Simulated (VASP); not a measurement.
Set up this calculation in VASP 6.6.1, as the native input.

* Task: single point
* Functional: PBEsol
* Potentials or basis: VASP PAW PBE potentials, release 64 (Fr_sv, S)
* Cutoff: 500 eV
* k mesh: 4 × 4 × 4
* Occupations: gaussian, width 0.05 eV
* Spin: no spin polarisation
* Dipole correction: no
* Further INCAR settings: ALGO = Normal; EDIFF = 1e-06; NBANDS = 14

The structure of FrS lies in POSCAR:

```
FrS
1.0
    4.1651312529      0.0000000000      0.0000000000
    0.0000000000      4.1651312529      0.0000000000
    0.0000000000      0.0000000000      4.1651312529
Fr S
1 1
Direct
    0.0000000000      0.0000000000      0.0000000000
    0.5000000000      0.5000000000      0.5000000000
```

One way to write it, as run:

INCAR

```
  PREC = Accurate
  ENCUT = 500
  EDIFF = 1E-6
  ISMEAR = 0
  SIGMA = 0.05
  LREAL = F
  LASPH = T
  NELM = 120
  ALGO = Normal
  ISIF = 2
  LWAVE = F
  LCHARG = T
  GGA = PS
  LELF = T
  LVHAR = T
  NBANDS = 14
  GGA_COMPAT = F
```

KPOINTS

```
regular mesh
0
Gamma
  4 4 4
```

Potentials or basis: VASP PAW PBE potentials, release 64 (Fr_sv, S).

Launch:

```console
$ cat potpaw_PBE.64/Fr_sv/POTCAR potpaw_PBE.64/S/POTCAR > POTCAR
$ mpirun -np 1 vasp_std > vasp.out
```

Results of the run:

| Quantity | Value |
| --- | --- |
| Pressure | -0.4 GPa |
| Band gap on the k mesh | zero (an odd number of electrons rules out a gap without spin polarisation) |

Caveat: the k points lie up to 0.38 Å⁻¹ apart, too coarse for converged energies and pressures of a metal; the PAW data sets were made with another functional, which shifts forces and pressure a little; spin-orbit coupling is left out, which moves the levels of the heavy elements; an odd number of electrons without spin polarisation forces a metal; a magnetic or distorted state may lie lower.

It took 8.4 s on 1 thread of AMD EPYC 7R13 Processor (Zen 3), with other jobs on the host, peak memory 0.15 GiB.
